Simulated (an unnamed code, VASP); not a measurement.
# Al12O: VASP beside the unnamed code

INCAR

```
PREC     = Accurate       # precision mode
ENCUT    = 520            # plane-wave cutoff, eV
EDIFF    = 1E-7           # SCF threshold, eV
ISMEAR   = 0              # smearing method
SIGMA    = 0.1            # smearing width, eV
LREAL    = False          # projectors in reciprocal space
LASPH    = True           # aspherical terms in the spheres
NELM     = 150            # most SCF steps
ALGO     = Normal         # electronic algorithm
ISIF     = 2              # what is computed and relaxed
LWAVE    = False          # write WAVECAR
LCHARG   = False          # write CHGCAR
ISPIN    = 2              # spin polarisation
MAGMOM   = 0 0 0 0 0 0 0 0 0 0 0 0 2 # initial moments
LORBIT   = 11             # projections on sites
LDIPOL   = True         
IDIPOL   = 3            
DIPOL    = 0.5 0.5 0.304
GGA      = PE             # functional
NBANDS   = 37             # bands
```

Contents of KPOINTS:

```
Automatic mesh
0
Gamma
  5 5 1
```

POSCAR

```
Al12O
1.0
    5.7143028096      0.0000000000      0.0000000000
    0.0000000000      5.7143028096      0.0000000000
    0.0000000000      0.0000000000     21.1750228481
Al O
12 1
Direct
    0.2500000000      0.2500000000      0.1889018033
    0.2500000000      0.7500000000      0.1889018033
    0.7500000000      0.2500000000      0.1889018033
    0.7500000000      0.7500000000      0.1889018033
    0.0000000000      0.0000000000      0.2873686073
    0.0000000000      0.5000000000      0.2873686073
    0.5000000000      0.0000000000      0.2873686073
    0.5000000000      0.5000000000      0.2873686073
    0.2500000000      0.2500000000      0.3860691394
    0.2500000000      0.7500000000      0.3860691394
    0.7500000000      0.2500000000      0.3860691394
    0.7500000000      0.7500000000      0.3860691394
    0.2500000000      0.2500000000      0.5008269849
```

Input for the unnamed code:

```yaml
crystal:
  lattice:
    - [5.7143028096, 0.0, 0.0]
    - [0.0, 5.7143028096, 0.0]
    - [0.0, 0.0, 21.1750228481]
  atoms:
    - { symbol: Al, position: [0.25, 0.25, 0.1889018033] }
    - { symbol: Al, position: [0.25, 0.75, 0.1889018033] }
    - { symbol: Al, position: [0.75, 0.25, 0.1889018033] }
    - { symbol: Al, position: [0.75, 0.75, 0.1889018033] }
    - { symbol: Al, position: [0.0, 0.0, 0.2873686073] }
    - { symbol: Al, position: [0.0, 0.5, 0.2873686073] }
    - { symbol: Al, position: [0.5, 0.0, 0.2873686073] }
    - { symbol: Al, position: [0.5, 0.5, 0.2873686073] }
    - { symbol: Al, position: [0.25, 0.25, 0.3860691394] }
    - { symbol: Al, position: [0.25, 0.75, 0.3860691394] }
    - { symbol: Al, position: [0.75, 0.25, 0.3860691394] }
    - { symbol: Al, position: [0.75, 0.75, 0.3860691394] }
    - { symbol: O, position: [0.25, 0.25, 0.5008269849], spin: 2.0 }
basis:
  ecutwfc: 420
kpoints:
  mp_grid: { grid: [5, 5, 1] }
hamiltonian:
  xc: pbe
scf:
  occupations: { method: gaussian, width: 0.1 }
output:
  forces: true
  eigenvalues: true
  populations: true
magnetization:
  spin_polarized: true
efield:
  axis: 3
  dipole_correction: true
  ramp_width: 0.04
```

Alike in both runs: task single point; functional PBE; k mesh 5 × 5 × 1; occupations gaussian, width 0.1 eV; collinear spin.

```csv
,VASP,unnamed code
version,VASP 6.6.1,unnamed code
potentials or method,"VASP PAW PBE potentials, release 64 (Al, O)","scalar-relativistic, plane waves, PAW"
plane-wave cutoff (eV),520,420
valence electrons in the cell,42,42
```

|  | VASP | unnamed code | unnamed code less VASP |
| --- | --- | --- | --- |
| gap on the k mesh at the Fermi level (eV) | none | none | - |
| rms of the force components (eV/Å) | 0.747 | 0.622 | -0.1252 |
| net moment per atom (μB) | 0.00 | 0.08 | +0.084 |
| size of the moment on the site where the two differ most (μB) | 0.00 | 1.02 | +1.024 |

Site moments also hang on the region over which each program counts them. Atom by atom the forces differ by 0.127 eV/Å (rms over components). A gap of «none» marks a metal or a gap that the smearing closes.

Cost of the runs:

|  | VASP | unnamed code |
| --- | --- | --- |
| wall time | not given | 18 s |
| run on | 1 core | 4 threads |
| processor | Intel Xeon 6975P-C (Granite Rapids) | Arm Neoverse V1 |
| launch command | `mpirun -np 1 vasp_std > vasp.out` | `dft run input.yaml --threads 4 --pin off --max-ram 12288MiB --backend cpu --events-out ev --progress --plain --runs-dir out` |

Each time is that of a single run on a host shared with other jobs, which can slow it. A time includes anything else that the run computed. The unnamed code was a development build.
